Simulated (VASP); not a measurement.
Input of a VASP 6.6.1 run:

INCAR

```
SYSTEM = MoSeS
  PREC = Accurate
  ENCUT = 400
  EDIFF = 1E-6
  ISMEAR = 0
  SIGMA = 0.04
  LREAL = .FALSE.
  LASPH = .TRUE.
  NELM = 120
  ALGO = Normal
  ISIF = 2
  LWAVE = .FALSE.
  LCHARG = .TRUE.
  LDIPOL = .TRUE.
  IDIPOL = 3
  DIPOL = 0.5 0.5 0.373
  GGA = PS
  IVDW = 13
  LELF = .TRUE.
  LVHAR = .TRUE.
  LVACPOTAV = .TRUE.
  NBANDS = 20
  GGA_COMPAT = .FALSE.
  NELMDL = -8
```

File KPOINTS:

```
Automatic mesh
0
G
  12 12 1
  0 0 0
```

Contents of POSCAR:

```
MoSeS
1.0
    3.1874515165      0.0000000000      0.0000000000
   -1.5937257583      2.7604139866      0.0000000000
    0.0000000000      0.0000000000     24.6000000000
S Mo Se
1 1 1
Direct
    0.6666666667      0.3333333333      0.3081217097
    0.3333333333      0.6666666667      0.3702246754
    0.6666666667      0.3333333333      0.4392519862
```

Potentials or basis: VASP PAW PBE potentials, release 64 (S, Mo_sv, Se).

Launch:

```bash
$ cat potpaw_PBE.64/S/POTCAR potpaw_PBE.64/Mo_sv/POTCAR potpaw_PBE.64/Se/POTCAR > POTCAR
$ mpirun -np 1 vasp_std > vasp.out
```

(1) Estimate the band gap on the k mesh.

(2) What does it give for the dispersion energy per atom?

(3) What does it give for the largest force?

Results:

(1) 1.74 eV (least direct gap 1.76 eV).

(2) -0.180 eV.

(3) 0.086 eV/Å.

Caveat: the PAW data sets were made with another functional, which shifts forces and pressure a little.

Cost: the PBEsol+D4 single point behind this (3 atoms in its input) needed 1.7 min of wall time on one MPI rank of Intel Xeon Platinum 8375C (Ice Lake). The host was shared with other jobs.
